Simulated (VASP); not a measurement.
# CoSi2 (Fm-3m) in VASP: single point with LDA

Aim: the single point of CoSi2 with LDA.

Everything below comes from runs of VASP 6.6.1. Logs are shortened: lines on timing, memory, paths and dates and some standing lists are left out, and cuts for length are marked.

### 1 The cell of the first run

The structure is cubic, space group Fm-3m (No. 225). The conventional cell has a = 5.356 Å, b = 5.356 Å, c = 5.356 Å, α = 90.00°, β = 90.00°, γ = 90.00°. Co (site symmetry m-3m) has 8 Si at 2.32 Å within 3.1 Å. Si (site symmetry -43m) has 4 Co at 2.32 Å and 6 Si at 2.68 Å within 3.1 Å.

### 2 Single point, LDA, collinear spin, ferromagnetic start

Input file INCAR:

```
PREC = Accurate
ENCUT = 600
EDIFF = 1E-6
ISMEAR = -1
SIGMA = 0.05
LREAL = False
LASPH = True
NELM = 200
ALGO = Normal
ISIF = 2
LWAVE = False
LCHARG = False
ISPIN = 2
MAGMOM = 2 0 0
LORBIT = 11
LMAXMIX = 4
GGA = CA
NBANDS = 20
GGA_COMPAT = False
```

Input file KPOINTS:

```
Automatic mesh
0
Gamma
  10 10 10
```

Input file POSCAR:

```
CoSi2
1.0
    0.0000000000      2.6780000000      2.6780000000
    2.6780000000      0.0000000000      2.6780000000
    2.6780000000      2.6780000000      0.0000000000
Co Si
1 2
Direct
    0.0000000000      0.0000000000      0.0000000000
    0.2500000000      0.2500000000      0.2500000000
    0.7500000000      0.7500000000      0.7500000000
```

Potentials or basis: VASP PAW LDA potentials, release 64 (Co, Si).

The run is started by

```bash
$ cat potpaw_LDA.64/Co/POTCAR potpaw_LDA.64/Si/POTCAR > POTCAR
$ mpirun -np 1 vasp_std > vasp.out
```

OUTCAR:

```text
PREC = Accurate
   ENCUT = 600
   EDIFF = 1E-6
   ISMEAR = -1
   LREAL = False
   LASPH = True
   NELM = 200
   ISIF = 2
   ISPIN = 2
   LORBIT = 11
   GGA = CA

 ion  position               nearest neighbor table
   1  0.000  0.000  0.000-   3 2.32   2 2.32   3 2.32   2 2.32   3 2.32   3 2.32   2 2.32   2 2.32

   2  0.250  0.250  0.250-   1 2.32   1 2.32   1 2.32   1 2.32   3 2.68   3 2.68   3 2.68   3 2.68
                             3 2.68   3 2.68
   3  0.750  0.750  0.750-   1 2.32   1 2.32   1 2.32   1 2.32   2 2.68   2 2.68   2 2.68   2 2.68
                             2 2.68   2 2.68

  LATTYP: Found a face centered cubic cell.
 ALAT       =     5.3560000000

  Lattice vectors:

 A1 = (   0.0000000000,   2.6780000000,   2.6780000000)
 A2 = (   2.6780000000,   0.0000000000,   2.6780000000)
 A3 = (   2.6780000000,   2.6780000000,   0.0000000000)

Analysis of symmetry for initial positions (statically):
=====================================================================
 Subroutine PRICEL returns:
 Original cell was already a primitive cell.

 Routine SETGRP: Setting up the symmetry group for a
 face centered cubic supercell.

 Subroutine GETGRP returns: Found 48 space group operations
 (whereof 48 operations were pure point group operations)
 out of a pool of 48 trial point group operations.

The static configuration has the point symmetry O_h .

Analysis of symmetry for dynamics (positions and initial velocities):
=====================================================================
 Subroutine PRICEL returns:
 Original cell was already a primitive cell.

 Routine SETGRP: Setting up the symmetry group for a
 face centered cubic supercell.

 Subroutine GETGRP returns: Found 48 space group operations
 (whereof 48 operations were pure point group operations)
 out of a pool of 48 trial point group operations.

The dynamic configuration has the point symmetry O_h .

Analysis of structural, dynamic, and magnetic symmetry:
=====================================================================
 Subroutine PRICEL returns:
 Original cell was already a primitive cell.

 Routine SETGRP: Setting up the symmetry group for a
 face centered cubic supercell.

 Subroutine GETGRP returns: Found 48 space group operations
 (whereof 48 operations were pure point group operations)
 out of a pool of 48 trial point group operations.

The overall configuration has the point symmetry O_h .

 Subroutine INISYM returns: Found 48 space group operations
 (whereof 48 operations are pure point group operations),
 and found     1 'primitive' translations

----------------------------------------------------------------------------------------

                                     Primitive cell

  volume of cell :      38.4115

  direct lattice vectors                    reciprocal lattice vectors
     0.000000000  2.678000000  2.678000000    -0.186706497  0.186706497  0.186706497
     2.678000000  0.000000000  2.678000000     0.186706497 -0.186706497  0.186706497
     2.678000000  2.678000000  0.000000000     0.186706497  0.186706497 -0.186706497

  length of vectors
     3.787263920  3.787263920  3.787263920     0.323385140  0.323385140  0.323385140

  position of ions in fractional coordinates (direct lattice)
     0.000000000  0.000000000  0.000000000
     0.250000000  0.250000000  0.250000000
     0.750000000  0.750000000  0.750000000

  ion indices of the primitive-cell ions
   primitive index   ion index
                 1           1
                 2           2
                 3           3

----------------------------------------------------------------------------------------

 KPOINTS: Automatic mesh

Automatic generation of k-mesh.
 Grid dimensions read from file:
 generate k-points for:   10   10   10

 Generating k-lattice:

  Cartesian coordinates                     Fractional coordinates (reciprocal lattice)
    -0.018670650  0.018670650  0.018670650     0.100000000  0.000000000  0.000000000
     0.018670650 -0.018670650  0.018670650     0.000000000  0.100000000  0.000000000
     0.018670650  0.018670650 -0.018670650     0.000000000  0.000000000  0.100000000

  Length of vectors
     0.032338514  0.032338514  0.032338514

  Shift w.r.t. Gamma in fractional coordinates (k-lattice)
     0.000000000  0.000000000  0.000000000

 Subroutine IBZKPT returns following result:
 ===========================================

 Found     47 irreducible k-points:

 Following reciprocal coordinates:
            Coordinates               Weight
  0.000000  0.000000  0.000000      1.000000
  0.100000  0.000000  0.000000      8.000000
  0.200000  0.000000  0.000000      8.000000
  0.300000  0.000000  0.000000      8.000000
  0.400000  0.000000  0.000000      8.000000
  0.500000  0.000000  0.000000      4.000000
[... 16 lines left out ...]
  0.300000  0.300000  0.000000      6.000000
  0.400000  0.300000  0.000000     24.000000
 [... further k-points ...]
   k-points           NKPTS =     47   k-points in BZ     NKDIM =     47   number of bands    NBANDS=     20
   number of dos      NEDOS =    301   number of ions     NIONS =      3
   total plane-waves  NPLWV =  27000
   dimension x,y,z NGX =    30 NGY =   30 NGZ =   30
   dimension x,y,z NGXF=    60 NGYF=   60 NGZF=   60
   ions per type =               1   2
   NGX,Y,Z   is equivalent  to a cutoff of  13.17, 13.17, 13.17 a.u.
   NGXF,Y,Z  is equivalent  to a cutoff of  26.34, 26.34, 26.34 a.u.
 SYSTEM =  unknown system
   PREC   = accura    normal or accurate (medium, high low for compatibility)
   ISTART =      0    job   : 0-new  1-cont  2-samecut
   ICHARG =      2    charge: 1-file 2-atom 10-const
   ISPIN  =      2    spin polarized calculation?
   LNONCOLLINEAR =      F non collinear calculations
   LSORBIT =      F    spin-orbit coupling
   LASPH  =      T    aspherical Exc in radial PAW
   ENCUT  =  600.0 eV  44.10 Ry    6.64 a.u.   7.56  7.56  7.56*2*pi/ulx,y,z
   NELM   =    200;   NELMIN=  2; NELMDL= -5     # of ELM steps
   EDIFF  = 0.1E-05   stopping-criterion for ELM
   LREAL  =      F    real-space projection
   EDIFFG = 0.1E-04   stopping-criterion for IOM
   NSW    =      0    number of steps for IOM
   IBRION =     -1    ionic relax: 0-MD 1-quasi-New 2-CG
   NFREE  =      0    steps in history (QN), initial steepest desc. (CG)
   ISIF   =      2    stress and relaxation
   ISYM   =      2    0-nonsym 1-usesym 2-fastsym
   POTIM  = 0.5000    time-step for ionic-motion
   TEBEG  =    0.0;   TEEND  =   0.0 temperature during run
   PSTRESS=    0.0 pullay stress
   NELECT =      17.0000    total number of electrons
   NUPDOWN=      -1.0000    fix difference up-down
   EMIN   =  10.00;   EMAX   =-10.00  energy-range for DOS
   EFERMI =   0.00;   METHOD = LEGACY
   ISMEAR =    -1;   SIGMA  =   0.05  broadening in eV -4-tet -1-fermi 0-gaus
   EFERMI_NEDOS =   21; number of points for ismear=-14 and -15
   IALGO  =     38    algorithm
   IMIX   =      4    mixing-type and parameters
     AMIX     =   0.40;   BMIX     =  1.00
     AMIX_MAG =   1.60;   BMIX_MAG =  1.00
  volume/ion in A,a.u.               =      12.80        86.40
  Fermi-wavevector in a.u.,A,eV,Ry     =   1.247586  2.357596 21.177078  1.556471
  Thomas-Fermi vector in A             =   2.381712
   LORBIT       =     11    0 simple, 1 ext, 2 COOP (PROOUT), +10 PAW based schemes
   GGA     = CA    functional components
   LHFCALC =     F    Hartree Fock is set to
   AEXX    =    0.0000 exact exchange contribution
   IVDW    =     0    specifies the selected vdW correction
   LEPSILON=     F    determine dielectric tensor
   LRPA    =     F    only Hartree local field effects (RPA)
 spin polarized calculation
  energy-cutoff  :      600.00
  volume of cell :       38.41
 maximum number of plane-waves:      1307
   NGX = 15   NGY = 15   NGZ = 15

 number of electron      17.0000005 magnetization      -0.0005250

 number of electron      17.0000005 magnetization       0.0001633

 Free energy of the ion-electron system (eV)
  ---------------------------------------------------
  ext. energy  EPLUGINS =         0.00000000
  ---------------------------------------------------
  free energy    TOTEN  =       -21.88814783 eV

  energy without entropy =      -21.88058882  energy(sigma->0) =      -21.88436832

 E-fermi :   9.9938     XC(G=0): -11.9091

 val. band max:        9.9501533689   @ k =   0.4000   0.0000   0.0000
 cond. band min:      10.0173782516   @ k =  -0.2000   0.3000   0.1000
 fundamental gap:      0.0672248827
 Fermi energy:         9.9937640973

 spin component 1

 k-point     1 :       0.0000    0.0000    0.0000
  band No.  band energies     occupation
      1      -3.0783      1.00000
      2       5.8992      1.00000
      3       5.8992      1.00000
      4       5.8992      1.00000
      5       8.0821      1.00000
      6       8.0821      1.00000
[... 12 lines left out ...]
     19      20.3853      0.00000
[... 513 lines left out ...]
      4       6.1698      1.00000
      5       6.1993      1.00000
      6       8.2180      1.00000
[... 12 lines left out ...]
     19      24.1115      0.00000
     20      24.4779      0.00000

 [... further k-points ...]

 spin component 2

 k-point     1 :       0.0000    0.0000    0.0000
  band No.  band energies     occupation
      1      -3.0783      1.00000
      2       5.8993      1.00000
      3       5.8993      1.00000
      4       5.8993      1.00000
      5       8.0822      1.00000
      6       8.0822      1.00000
[... 12 lines left out ...]
     19      20.3852      0.00000
[... 513 lines left out ...]
      4       6.1698      1.00000
      5       6.1994      1.00000
      6       8.2181      1.00000
[... 12 lines left out ...]
     19      24.1115      0.00000
     20      24.4779      0.00000

 [... further k-points ...]

------------------------ aborting loop because EDIFF is reached ----------------------------------------

  FORCE on cell =-STRESS in cart. coord.  units (eV):
  Direction    XX          YY          ZZ          XY          YZ          ZX
  --------------------------------------------------------------------------------------
  -------------------------------------------------------------------------------------
  Total       -1.9902135     -1.9902135     -1.9902135      0.0000000      0.0000000     -0.0000000
  in kB      -83.0134653    -83.0134653    -83.0134653      0.0000000      0.0000000     -0.0000000
  external PRESSURE =     -83.0134653 kB  Pullay stress =       0.0000000 kB

 VOLUME and BASIS-vectors are now :
 -----------------------------------------------------------------------------
  energy-cutoff  :      600.00
  volume of cell :       38.41
      direct lattice vectors                 reciprocal lattice vectors
     0.000000000  2.678000000  2.678000000    -0.186706497  0.186706497  0.186706497
     2.678000000  0.000000000  2.678000000     0.186706497 -0.186706497  0.186706497
     2.678000000  2.678000000  0.000000000     0.186706497  0.186706497 -0.186706497

 POSITION                                       TOTAL-FORCE (eV/Angst)
 -----------------------------------------------------------------------------------
      0.00000      0.00000      0.00000         0.000000      0.000000      0.000000
      1.33900      1.33900      1.33900        -0.000000     -0.000000     -0.000000
      4.01700      4.01700      4.01700         0.000000      0.000000      0.000000
 -----------------------------------------------------------------------------------
    total drift:                                0.000000     -0.000000     -0.000000

  FREE ENERGIE OF THE ION-ELECTRON SYSTEM (eV)
  ---------------------------------------------------
  free  energy   TOTEN  =       -21.8881478292 eV

  energy  without entropy=      -21.8805888162  energy(sigma->0) =      -21.88436832

 total charge

# of ion       s       p       d       tot
------------------------------------------
    1        0.542   0.718   7.619   8.879
    2        0.724   0.879   0.000   1.603
    3        0.724   0.879   0.000   1.603
--------------------------------------------------
tot          1.990   2.476   7.619  12.085

 magnetization (x)

# of ion       s       p       d       tot
------------------------------------------
    1       -0.000   0.000   0.000   0.000
    2        0.000  -0.000   0.000  -0.000
    3        0.000  -0.000   0.000  -0.000
--------------------------------------------------
tot         -0.000   0.000   0.000   0.000
```

Wall time 86 s (1 thread of Intel Xeon 8481C, shared host); peak memory 0.2 GiB.

Results:

| Item | Value |
| --- | --- |
| Free energy | -21.8881 eV |
| Pressure | -8.3 GPa |
| Net moment | 0.00 μB per cell |
| Valence electrons inside the program's atomic spheres | Co 8.88; Si 1.60 |

Levels at points of the mesh, in eV from the Fermi level:
Spin up:
| k point | band 7 | band 8 | band 9 | band 10 | band 11 | band 12 |
| --- | --- | --- | --- | --- | --- | --- |
| (0.00, 0.00, 0.00) | 0.67 | 3.41 | 3.41 | 3.41 | 3.47 | 3.47 |
| (0.50, 0.00, 0.00) | -1.65 | -0.44 | -0.44 | 2.63 | 3.42 | 3.42 |
| (0.50, 0.50, 0.00) | -2.01 | -1.92 | -1.34 | 1.53 | 2.91 | 8.61 |
Spin down:
| k point | band 6 | band 7 | band 8 | band 9 | band 10 | band 11 | band 12 | band 13 |
| --- | --- | --- | --- | --- | --- | --- | --- | --- |
| (0.00, 0.00, 0.00) | -1.91 | 0.67 | 3.41 | 3.41 | 3.41 | 3.47 | 3.47 | 3.47 |
| (0.50, 0.00, 0.00) | -1.65 | -1.65 | -0.44 | -0.44 | 2.63 | 3.42 | 3.42 | 4.28 |
| (0.50, 0.50, 0.00) | -2.01 | -2.01 | -1.92 | -1.34 | 1.53 | 2.91 | 8.61 | 9.49 |

Caveat: the cell stands under tension; the moments typed at the start vanished in this run.
